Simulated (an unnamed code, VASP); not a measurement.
MgS in VASP and in the unnamed code

```
CELL_PARAMETERS angstrom
0.06676 2.51847 2.70689
3.05218 0.19366 2.57999
3.39229 2.73167 -0.14645
ATOMIC_POSITIONS crystal
Mg 0.99604 0.00489 0.00570
S 0.75396 0.74511 0.74430
```

Alike in both runs: task single point; functional PBE-based screened hybrid with a share of 0.15 of exact exchange and HFSCREEN = 0.2; k mesh 5 × 5 × 4; occupations fermi-dirac, width 0.05 eV; no spin polarisation.

|  | VASP | unnamed code |
| --- | --- | --- |
| version | VASP 6.6.1 | unnamed code |
| potentials or method | VASP PAW PBE potentials, release 64 (Mg, S) | unnamed-code PAW |
| plane-wave cutoff (eV) | 520 | 420 |
| valence electrons in the cell | 8 | 16 |

|  | VASP | unnamed code | unnamed code less VASP |
| --- | --- | --- | --- |
| gap on the k mesh at the Fermi level (eV) | 3.35 | 3.37 | +0.013 |
| least direct gap on the mesh (eV) | 3.44 | 3.45 | +0.014 |
| pressure (GPa) | 4.0 | 4.1 | +0.14 |
| traceless stress, the component that is largest in VASP (GPa) | -8.54 | -8.52 | +0.022 |
| rms of the force components (eV/Å) | 1.023 | 1.022 | -0.0005 |

VASP's potentials were made for PBE, not for PBE-based screened hybrid. Atom by atom the forces differ by 0.002 eV/Å (rms over components). VASP's potentials hold 8 valence electrons a cell and the unnamed code's 16, so a difference there can come from the potentials and not from the codes.

The k mesh is coarse, so the values compare programs but aren't converged. Noted on the unnamed code's run: odd divisions of the mesh miss points on the zone boundary, where band edges often lie, so the gap on the mesh can be too wide.

Time and hardware:

|  | VASP | unnamed code |
| --- | --- | --- |
| wall time | not given | 11 s |
| run on | 1 core | 2 threads |
| processor | Intel Xeon Platinum 8259CL (Skylake/Cascade Lake) | AMD EPYC 7R13 (Zen 3) |
| GPUs | none | 1 NVIDIA H100 GPU |
| launch command | `mpirun -np 1 vasp_std > vasp.out` | not recorded |

Each run was timed once on a host shared with other jobs, which can slow it. A run may also have computed things that aren't shown. The unnamed code was a development build.
